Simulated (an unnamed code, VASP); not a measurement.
**WS2F: VASP beside the unnamed code**

```
W S F
1.0
     3.10755    0.00000    0.00000
    -1.55377    2.69121    0.00000
     0.00000    0.00000    8.64100
W S F
1 2 1
Direct
  0.00000 0.00000 0.50000
  0.00000 0.00000 0.75576
  0.00000 0.00000 0.24424
  0.00000 0.00000 0.00000
```

Alike in both runs: functional PBE; k mesh 18 × 18 × 6; occupations gaussian, width 0.1 eV; no spin polarisation.

The unnamed code relaxed the structure, and its values are those at the end. VASP's run is a single point on that final structure, the one shown.

|  | VASP | unnamed code |
| --- | --- | --- |
| version | VASP 6.6.1 | unnamed code |
| potentials or method | VASP PAW PBE potentials, release 64 (W_sv, S, F) | scalar-relativistic, plane waves, PAW |
| plane-wave cutoff (eV) | 520 | 420 |
| valence electrons in the cell | 33 | 33 |

```csv
,VASP,unnamed code,unnamed code less VASP
gap on the k mesh at the Fermi level (eV),none,none,-
pressure (GPa),-0.1,0.0,+0.08
```

A gap of «none» marks a metal or a gap that the smearing closes.

Spin-orbit coupling is off throughout.

Time and hardware:

- unnamed code: 87 s of wall time on 1 thread of an Intel Xeon 6975P-C (Granite Rapids), started by `dft run input.yaml --threads 1 --pin off --max-ram 2048MiB --backend cpu --events-out ev --progress --plain --runs-dir out`.

Each run was timed once on a shared host, so it is rough. The unnamed code's time covers its whole relaxation, of 13 steps. The unnamed code was a development build.
